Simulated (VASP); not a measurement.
# Ta (Im-3m) in VASP: a series of runs, part 2 of 2

VASP 6.6.1.

## Step 3: Single point, LDA

This run uses another cell than the first one, of 10.34 Å³/atom.

INCAR

```
PREC = Accurate
ENCUT = 500
EDIFF = 1E-6
ISMEAR = -1
SIGMA = 0.08
LREAL = F
LASPH = T
NELM = 120
ALGO = Normal
ISIF = 2
LWAVE = F
LCHARG = T
LELF = T
LVHAR = T
NBANDS = 12
GGA_COMPAT = F
```

KPOINTS

```
Automatic mesh
0
Gamma
  20 20 20
```

POSCAR

```
Ta
1.0
   -1.3722210969      1.3722210969      1.3722210969
    1.3722210969     -1.3722210969      1.3722210969
    1.3722210969      1.3722210969     -1.3722210969
Ta
1
Direct
    0.0000000000      0.0000000000      0.0000000000
```

Potentials or basis: VASP PAW LDA potentials, release 64 (Ta_pv).

On the command line:

```sh
> cat potpaw_LDA.64/Ta_pv/POTCAR > POTCAR
> mpirun -np 1 vasp_std > vasp.out
```

OUTCAR:

```text
PREC = Accurate
   ENCUT = 500
   EDIFF = 1E-6
   ISMEAR = -1
   LREAL = F
   LASPH = T
   NELM = 120
   ISIF = 2

 ion  position               nearest neighbor table
   1  0.000  0.000  0.000-

  LATTYP: Found a body centered cubic cell.
 ALAT       =     2.7444421938

  Lattice vectors:

 A1 = (  -1.3722210969,   1.3722210969,   1.3722210969)
 A2 = (   1.3722210969,  -1.3722210969,   1.3722210969)
 A3 = (   1.3722210969,   1.3722210969,  -1.3722210969)

Analysis of symmetry for initial positions (statically):
=====================================================================
 Subroutine PRICEL returns:
 Original cell was already a primitive cell.

 Routine SETGRP: Setting up the symmetry group for a
 body centered cubic supercell.

 Subroutine GETGRP returns: Found 48 space group operations
 (whereof 48 operations were pure point group operations)
 out of a pool of 48 trial point group operations.

The static configuration has the point symmetry O_h .

Analysis of symmetry for dynamics (positions and initial velocities):
[... 168 lines left out ...]
      3     -19.5276      2.00000
      4       2.1595      2.00000
      5      11.1773      1.98968
      6      11.1773      1.98968
      7      11.1773      1.98968
      8      16.7936      0.00000
      9      16.7936      0.00000
     10      26.1843      0.00000
     11      28.8532      0.00000
     12      28.8532      0.00000
[... 331 lines left out ...]
 k-point    24 :       0.2500    0.1000    0.0000
  band No.  band energies     occupation
      1     -23.6998      2.00000
      2     -20.8742      2.00000
      3     -19.8447      2.00000
      4       5.3900      2.00000
      5       8.1406      2.00000
      6      11.4734      1.65291
      7      15.8111      0.00000
      8      18.5236      0.00000
      9      19.9122      0.00000
     10      26.1737      0.00000
     11      30.9777      0.00000
     12      35.7963      0.00000

 [... further k-points ...]

------------------------ aborting loop because EDIFF is reached ----------------------------------------

  FORCE on cell =-STRESS in cart. coord.  units (eV):
  Direction    XX          YY          ZZ          XY          YZ          ZX
  --------------------------------------------------------------------------------------
  -------------------------------------------------------------------------------------
  Total       19.2533799     19.2533799     19.2533799     -0.0000000      0.0000000     -0.0000000
  in kB     2984.5942369   2984.5942369   2984.5942369     -0.0000000      0.0000000     -0.0000000
  external PRESSURE =    2984.5942369 kB  Pullay stress =       0.0000000 kB

 VOLUME and BASIS-vectors are now :
 -----------------------------------------------------------------------------
  energy-cutoff  :      500.00
  volume of cell :       10.34
      direct lattice vectors                 reciprocal lattice vectors
    -1.372221097  1.372221097  1.372221097     0.000000000  0.364372768  0.364372768
     1.372221097 -1.372221097  1.372221097     0.364372768  0.000000000  0.364372768
     1.372221097  1.372221097 -1.372221097     0.364372768  0.364372768  0.000000000

 POSITION                                       TOTAL-FORCE (eV/Angst)
 -----------------------------------------------------------------------------------
      0.00000      0.00000      0.00000        -0.000000     -0.000000     -0.000000
 -----------------------------------------------------------------------------------
    total drift:                               -0.000000      0.000000      0.000000

  FREE ENERGIE OF THE ION-ELECTRON SYSTEM (eV)
  ---------------------------------------------------
  free  energy   TOTEN  =        -8.5999237032 eV

  energy  without entropy=       -8.5893832531  energy(sigma->0) =       -8.59465348
```

OSZICAR:

```text
N       E                     dE             d eps       ncg     rms          rms(c)
DAV:   1     0.621387125067E+02    0.62139E+02   -0.60942E+03  6240   0.939E+02
DAV:   2    -0.820822325281E+01   -0.70347E+02   -0.68044E+02  6780   0.261E+02
DAV:   3    -0.898462231536E+01   -0.77640E+00   -0.77189E+00  6964   0.252E+01
DAV:   4    -0.898539194711E+01   -0.76963E-03   -0.76962E-03  6648   0.871E-01
DAV:   5    -0.898539276705E+01   -0.81994E-06   -0.82133E-06  6884   0.267E-02    0.352E+01
DAV:   6    -0.872464314692E+01    0.26075E+00   -0.57370E-02  6252   0.274E+00    0.200E+01
DAV:   7    -0.860055255493E+01    0.12409E+00   -0.77561E-02  6376   0.308E+00    0.385E-01
DAV:   8    -0.859990901052E+01    0.64354E-03   -0.17867E-03  6480   0.517E-01    0.653E-02
DAV:   9    -0.859992287339E+01   -0.13863E-04   -0.20427E-05  7068   0.500E-02    0.297E-02
DAV:  10    -0.859992370316E+01   -0.82977E-06   -0.13092E-06  4240   0.151E-02
   1 F= -.85999237E+01 E0= -.85946535E+01  d E =-.105405E-01
```

stdout:

```text
POSCAR found type information on POSCAR Ta
 POSCAR found :  1 types and       1 ions
 scaLAPACK will be used
 LDA part: xc-table for (Slater(with rela. corr.)+CA(PZ))
 , standard interpolation
 POSCAR, INCAR and KPOINTS ok, starting setup
 FFT: planning ... GRIDC
 FFT: planning ... GRID_SOFT
 FFT: planning ... GRID
 WAVECAR not read
 entering main loop
```

Run time: 28 s. Hardware: 1 thread of Intel Xeon 8481C, shared host; peak memory 0.14 GiB.

What came out:

```yaml
Free_energy: -8.5999 eV
Pressure: 298.5 GPa
Band_gap_on_the_k_mesh: zero (an odd number of electrons rules out a gap without spin polarisation)
```

Levels at points of the mesh, in eV from the Fermi level:
| k point | band 3 | band 4 | band 5 | band 6 | band 7 | band 8 | band 9 | band 10 |
| --- | --- | --- | --- | --- | --- | --- | --- | --- |
| (0.00, 0.00, 0.00) | -31.13 | -9.44 | -0.42 | -0.42 | -0.42 | 5.20 | 5.20 | 14.59 |
| (0.50, 0.00, 0.00) | -31.28 | -8.26 | -4.85 | 5.99 | 6.45 | 7.70 | 14.27 | 14.37 |
| (0.50, 0.50, 0.50) | -34.97 | -9.27 | -9.27 | 11.88 | 11.88 | 11.88 | 14.55 | 15.71 |

Caveat: the cell stands under pressure; spin-orbit coupling is left out, which moves the levels of the heavy elements.
